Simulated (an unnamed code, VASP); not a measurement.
# One calculation of NiO, two programs

The input POSCAR:

```
NiO
1.0
    0.0000000000      2.1005700000      2.1005700000
    2.1005700000      0.0000000000      2.1005700000
    2.1005700000      2.1005700000      0.0000000000
Ni O
1 1
Direct
    0.0000000000      0.0000000000      0.0000000000
    0.5000000000      0.5000000000      0.5000000000
```

The input INCAR.step1:

```
SYSTEM = NiO
PREC = Accurate ; ENCUT = 660
ISMEAR = -1 ; SIGMA = 0.1
LREAL = .False. ; LASPH = .True.
NELM = 200 ; LMAXMIX = 4
LDAU = .True. ; LDAUTYPE = 2
LDAUL = 2 -1 ; LDAUU = 3.1 0
LDAUJ = 0 0 ; NBANDS = 15
GGA = PE ; ALGO = Normal
EDIFF = 1E-5 ; LWAVE = .True.
LCHARG = .False. ; GGA_COMPAT = .False.
```

File INCAR.step2:

```
SYSTEM = NiO
PREC = Accurate ; ENCUT = 660
EDIFF = 1E-6 ; ISMEAR = -1
SIGMA = 0.1 ; LREAL = .False.
LASPH = .True. ; NELM = 200
ALGO = Normal ; ISIF = 2
LWAVE = .False. ; LCHARG = .False.
LMAXMIX = 4 ; LDAU = .True.
LDAUTYPE = 2 ; LDAUL = 2 -1
LDAUU = 3.1 0 ; LDAUJ = 0 0
LDAUPRINT = 1 ; METAGGA = R2SCAN
LMIXTAU = .True. ; NBANDS = 15
ISTART = 1 ; GGA_COMPAT = .False.
```

The input KPOINTS:

```
Automatic mesh
0
Gamma
  7 7 7
  0 0 0
```

Input for the unnamed code:

```yaml
crystal:
  lattice:
    - [0.0, 2.10057, 2.10057]
    - [2.10057, 0.0, 2.10057]
    - [2.10057, 2.10057, 0.0]
  atoms:
    - { symbol: Ni, position: [0.0, 0.0, 0.0] }
    - { symbol: O, position: [0.5, 0.5, 0.5] }
  symmetry: { tolerance: 0.0003 }
kpoints:
  mp_grid: { grid: [7, 7, 7], shift: [0, 0, 0] }
magnetization:
  spin_polarized: false
scf:
  occupations: { method: fermi_dirac }
hamiltonian:
  pseudopotentials: { kind: paw }
  xc: r2scan
  hubbard:
    projectors: all-electron-ortho-atomic
    sites: [{ species: Ni, l: d, u_eff: 3.1 }]
basis:
  ecutwfc: 500
output:
  forces: true
  stress: true
  eigenvalues: true
  write_density: true
  write_potential: true
  elf: true
  volumetric_format: npy
```

Alike in both runs: task single point; functional r2SCAN; k mesh 7 × 7 × 7; no spin polarisation; Hubbard terms Ni d U = 3.1 eV.

|  | VASP | unnamed code |
| --- | --- | --- |
| version | VASP 6.6.1 | unnamed code |
| potentials or method | VASP PAW PBE potentials, release 64 (Ni, O), cutoff 660 eV | PAW plane waves |
| occupations | fermi-dirac, width 0.1 eV | fermi-dirac |
| valence electrons in the cell | 16 | 24 |

The unnamed code gave:

| Item | Value |
| --- | --- |
| gap on the k mesh at the Fermi level (eV) | none |
| pressure (GPa) | -12.8 |

Question: Which values does VASP return?

Answer: gap on the k mesh at the Fermi level (eV): none; pressure (GPa): -16.9.

VASP's potentials were made for PBE, not for r2SCAN. The programs project onto different local orbitals, so the same U acts differently, and such runs can settle in different states. A gap of «none» marks a metal or a gap that the smearing closes. VASP's potentials hold 16 valence electrons a cell and the unnamed code's 24, so a difference there can come from the potentials and not from the codes. The unnamed code's warnings: filled band counts differ across k points.

The k mesh is coarse, so the values compare programs but aren't converged.

Time and hardware:

- unnamed code: 1.7 s of wall time on 1 thread of an Intel Xeon 6975P-C (Granite Rapids), started by `dft run input.yaml --threads 1 --pin off --max-ram 2560MiB --backend cpu --events-out ev --progress --plain --runs-dir out`.

Each time is that of a single run on a shared host, so it is rough. A time includes anything else that the run computed. The unnamed code was a development build.
